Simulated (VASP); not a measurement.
# GaP in VASP: notebook

The runs below take GaP through single point, with PBE+D3(BJ).

Program: VASP 6.6.1. These are calculated values, not measurements. Logs are shortened: lines on timing, memory, paths and dates and some standing lists are left out, and cuts for length are marked.

### Step 1. The cell of the first run

The cell holds a slab with vacuum, 2 atoms: a = 4.153 Å, b = 4.153 Å, c = 28.000 Å, α = 90.00°, β = 90.00°, γ = 120.00°.

### Step 2. Single point, PBE+D3(BJ) (biaxial strain +0.070, then relaxed in part)

INCAR reads:

```
ALGO = Normal
DIPOL = 0.5 0.5 0.500
EDIFF = 1E-6
ENCUT = 400
GGA = PE
GGA_COMPAT = F
IDIPOL = 3
ISIF = 2
ISMEAR = 0
IVDW = 12
LASPH = T
LCHARG = F
LDIPOL = T
LREAL = F
LWAVE = F
NBANDS = 16
NELM = 120
NELMDL = -8
PREC = Accurate
SIGMA = 0.02
```

KPOINTS reads:

```
k-points
0
Gamma
  12 12 1
```

POSCAR reads:

```
GaP
1.0
    4.1529438653      0.0000000000      0.0000000000
   -2.0764719327      3.5965548879      0.0000000000
    0.0000000000      0.0000000000     28.0000000000
Ga P
1 1
Direct
    0.3333333333      0.6666666667      0.5047276150
    0.6666666667      0.3333333333      0.4952723850
```

Potentials or basis: VASP PAW PBE potentials, release 64 (Ga_d, P).

The run is started by

```bash
cat potpaw_PBE.64/Ga_d/POTCAR potpaw_PBE.64/P/POTCAR > POTCAR
mpirun -np 1 vasp_std > vasp.out
```

OUTCAR:

```text
EDIFF = 1E-6
   ENCUT = 400
   GGA = PE
   ISIF = 2
   ISMEAR = 0
   IVDW = 12
   LASPH = T
   LREAL = F
   NELM = 120
   NELMDL = -8
   PREC = Accurate
 IVDW          = 12

 ion  position               nearest neighbor table
   1  0.333  0.667  0.505-   2 2.41   2 2.41   2 2.41
   2  0.667  0.333  0.495-   1 2.41   1 2.41   1 2.41

  LATTYP: Found a hexagonal cell.
 ALAT       =     4.1529438653
 C/A-ratio  =     6.7422052665

  Lattice vectors:

 A1 = (   4.1529438653,   0.0000000000,   0.0000000000)
 A2 = (  -2.0764719327,   3.5965548879,   0.0000000000)
 A3 = (   0.0000000000,   0.0000000000,  28.0000000000)

Analysis of symmetry for initial positions (statically):
=====================================================================
 Subroutine PRICEL returns:
 Original cell was already a primitive cell.

 Routine SETGRP: Setting up the symmetry group for a
 hexagonal supercell.

 Subroutine GETGRP returns: Found  6 space group operations
 (whereof  6 operations were pure point group operations)
 out of a pool of 24 trial point group operations.

The static configuration has the point symmetry C_3v.

Analysis of symmetry for dynamics (positions and initial velocities):
=====================================================================
 Subroutine PRICEL returns:
 Original cell was already a primitive cell.

 Routine SETGRP: Setting up the symmetry group for a
 hexagonal supercell.

 Subroutine GETGRP returns: Found  6 space group operations
 (whereof  6 operations were pure point group operations)
 out of a pool of 24 trial point group operations.

The dynamic configuration has the point symmetry C_3v.

 Subroutine INISYM returns: Found  6 space group operations
 (whereof  6 operations are pure point group operations),
 and found     1 'primitive' translations

----------------------------------------------------------------------------------------

                                     Primitive cell

  volume of cell :     418.2161

  direct lattice vectors                    reciprocal lattice vectors
     4.152943865  0.000000000  0.000000000     0.240793045  0.139021929  0.000000000
    -2.076471933  3.596554888  0.000000000     0.000000000  0.278043859  0.000000000
     0.000000000  0.000000000 28.000000000     0.000000000  0.000000000  0.035714286

  length of vectors
     4.152943865  4.152943865 28.000000000     0.278043859  0.278043859  0.035714286

[... 79 lines left out ...]
   NFREE  =      0    steps in history (QN), initial steepest desc. (CG)
   ISIF   =      2    stress and relaxation
   ISYM   =      2    0-nonsym 1-usesym 2-fastsym
   POTIM  = 0.5000    time-step for ionic-motion
   TEBEG  =    0.0;   TEEND  =   0.0 temperature during run
   PSTRESS=    0.0 pullay stress
   NELECT =      18.0000    total number of electrons
   NUPDOWN=      -1.0000    fix difference up-down
   EMIN   =  10.00;   EMAX   =-10.00  energy-range for DOS
   EFERMI =   0.00;   METHOD = LEGACY
   ISMEAR =     0;   SIGMA  =   0.02  broadening in eV -4-tet -1-fermi 0-gaus
   EFERMI_NEDOS =   21; number of points for ismear=-14 and -15
   IALGO  =     38    algorithm
   IMIX   =      4    mixing-type and parameters
     AMIX     =   0.40;   BMIX     =  1.00
     AMIX_MAG =   1.60;   BMIX_MAG =  1.00
  volume/ion in A,a.u.               =     209.11      1411.13
  Fermi-wavevector in a.u.,A,eV,Ry     =   0.573718  1.084170  4.478395  0.329153
  Thomas-Fermi vector in A             =   1.615114
   LORBIT       =      0    0 simple, 1 ext, 2 COOP (PROOUT), +10 PAW based schemes
   GGA     = PE    functional components
   LHFCALC =     F    Hartree Fock is set to
   AEXX    =    0.0000 exact exchange contribution
   IVDW    =    12    specifies the selected vdW correction
   LEPSILON=     F    determine dielectric tensor
   LRPA    =     F    only Hartree local field effects (RPA)
 non-spin polarized calculation
 Gauss-broadening in eV      SIGMA  =   0.02
  energy-cutoff  :      400.00
  volume of cell :      418.22
 maximum number of plane-waves:      7631
 NGX is ok and might be reduce to    28
   NGX = 13   NGY = 13   NGZ = 91

 dipolmoment           0.000000      0.000000      0.000001 electrons x Angstroem

 number of electron      17.9999998 magnetization

 dipolmoment           0.000000      0.000000     -0.039458 electrons x Angstroem

 Free energy of the ion-electron system (eV)
  ---------------------------------------------------
  ext. energy  EPLUGINS =         0.00000000
  ---------------------------------------------------
  free energy    TOTEN  =        -8.00110385 eV

  energy without entropy =       -8.00095160  energy(sigma->0) =       -8.00102772

 E-fermi :  -4.3605     XC(G=0):  -1.4922

 val. band max:       -4.3759038158   @ k =   0.3333   0.3333   0.0000
 cond. band min:      -4.3520891585   @ k =   0.0000   0.0000   0.0000
 fundamental gap:      0.0238146573
 Fermi energy:        -4.3604990962

 k-point     1 :       0.0000    0.0000    0.0000
  band No.  band energies     occupation
      1     -19.1373      2.00000
      2     -19.0292      2.00000
      3     -19.0292      2.00000
      4     -18.9972      2.00000
      5     -18.9972      2.00000
      6     -14.8894      2.00000
[... 338 lines left out ...]
      3     -19.0314      2.00000
      4     -19.0129      2.00000
      5     -18.9736      2.00000
      6     -13.3563      2.00000
[... 8 lines left out ...]
     15       3.1925      0.00000
     16       3.7608      0.00000

------------------------ aborting loop because EDIFF is reached ----------------------------------------

 vacuum level on the upper side and lower side of the slab       (xc-potential included)        -0.244         0.224

 Edisp (eV)   -0.22035

 E8    (eV) :    -0.0993

  FORCE on cell =-STRESS in cart. coord.  units (eV):
  Direction    XX          YY          ZZ          XY          YZ          ZX
  --------------------------------------------------------------------------------------
  -------------------------------------------------------------------------------------
  Total      -4.11658    -4.11658    -0.05618     0.00000     0.00000     0.00000
  in kB     -15.77053   -15.77053    -0.21524     0.00000     0.00000     0.00000
  external pressure =      -10.59 kB  Pullay stress =        0.00 kB

 VOLUME and BASIS-vectors are now :
 -----------------------------------------------------------------------------
  energy-cutoff  :      400.00
  volume of cell :      418.22
      direct lattice vectors                 reciprocal lattice vectors
     4.152943865  0.000000000  0.000000000     0.240793045  0.139021929  0.000000000
    -2.076471933  3.596554888  0.000000000     0.000000000  0.278043859  0.000000000
     0.000000000  0.000000000 28.000000000     0.000000000  0.000000000  0.035714286

 POSITION                                       TOTAL-FORCE (eV/Angst)
 -----------------------------------------------------------------------------------
     -0.00000      2.39770     14.13237         0.000000      0.000000     -0.000168
      2.07647      1.19885     13.86763        -0.000000     -0.000000      0.000168
 -----------------------------------------------------------------------------------
    total drift:                               -0.000006      0.000003      0.000993

  FREE ENERGIE OF THE ION-ELECTRON SYSTEM (eV)
  ---------------------------------------------------
  free  energy   TOTEN  =        -8.2214493433 eV

  energy  without entropy=       -8.2212970924  energy(sigma->0) =       -8.22137322

 vacuum level on the upper side and lower side of the slab         0.715         1.194
```

stdout:

```text
POSCAR found type information on POSCAR GaP
 POSCAR found :  2 types and       2 ions
 scaLAPACK will be used
 LDA part: xc-table for (Slater+PW92), standard interpolation
 POSCAR, INCAR and KPOINTS ok, starting setup
 FFT: planning ... GRIDC
 FFT: planning ... GRID_SOFT
 FFT: planning ... GRID
 WAVECAR not read
 entering main loop
```

Run time: 4.3 min. Hardware: 1 thread of Intel Xeon (Emerald Rapids), shared host; peak memory 0.43 GiB.

What came out:

* Free energy: -8.2214 eV
* Band gap on the k mesh: 0.02 eV (least direct gap 0.87 eV)
* Dispersion energy per atom: -0.110 eV

Caveat: the cell differs from its parent crystal (biaxial strain +0.070, then relaxed in part); semilocal functionals underestimate gaps, and a narrow one can read as zero.

### Step 3. Single point, PBE+D3(BJ) (biaxial strain -0.020, then relaxed in part)

INCAR reads:

```
SYSTEM = GaP
ALGO = Normal
DIPOL = 0.5 0.5 0.500
EDIFF = 1E-6
ENCUT = 400
GGA = PE
GGA_COMPAT = .FALSE.
IDIPOL = 3
ISIF = 2
ISMEAR = 0
IVDW = 12
LASPH = .TRUE.
LCHARG = .FALSE.
LDIPOL = .TRUE.
LREAL = .FALSE.
LWAVE = .FALSE.
NBANDS = 16
NELM = 120
NELMDL = -8
PREC = Accurate
SIGMA = 0.02
```

KPOINTS reads:

```
k-points
0
G
  12 12 1
  0 0 0
```

POSCAR reads:

```
GaP
1.0
    3.8036308299      0.0000000000      0.0000000000
   -1.9018154150      3.2940409253      0.0000000000
    0.0000000000      0.0000000000     28.0000000000
Ga P
1 1
Direct
    0.3333333333      0.6666666667      0.5084888818
    0.6666666667      0.3333333333      0.4915111182
```

Potentials or basis: VASP PAW PBE potentials, release 64 (Ga_d, P).

The run is started by

```bash
cat potpaw_PBE.64/Ga_d/POTCAR potpaw_PBE.64/P/POTCAR > POTCAR
mpirun -np 1 vasp_std > vasp.out
```

Wall time 5.1 min (1 thread of Intel Xeon (Emerald Rapids), shared host); peak memory 0.41 GiB.

It converged, with:

| Property | Result |
| --- | --- |
| Free energy | -8.4920 eV |
| Band gap on the k mesh | 2.10 eV (least direct gap 2.15 eV) |
| Dispersion energy per atom | -0.135 eV |

Levels at points of the mesh, in eV from the valence-band top:
| k point | band 7 | band 8 | band 9 | band 10 | band 11 | band 12 |
| --- | --- | --- | --- | --- | --- | --- |
| (0.00, 0.00, 0.00) | -2.46 | -0.17 | -0.17 | 2.35 | 3.67 | 4.94 |
| (0.50, 0.00, 0.00) | -6.16 | -1.73 | -0.47 | 2.10 | 2.91 | 6.75 |

Caveat: the cell differs from its parent crystal (biaxial strain -0.020, then relaxed in part).
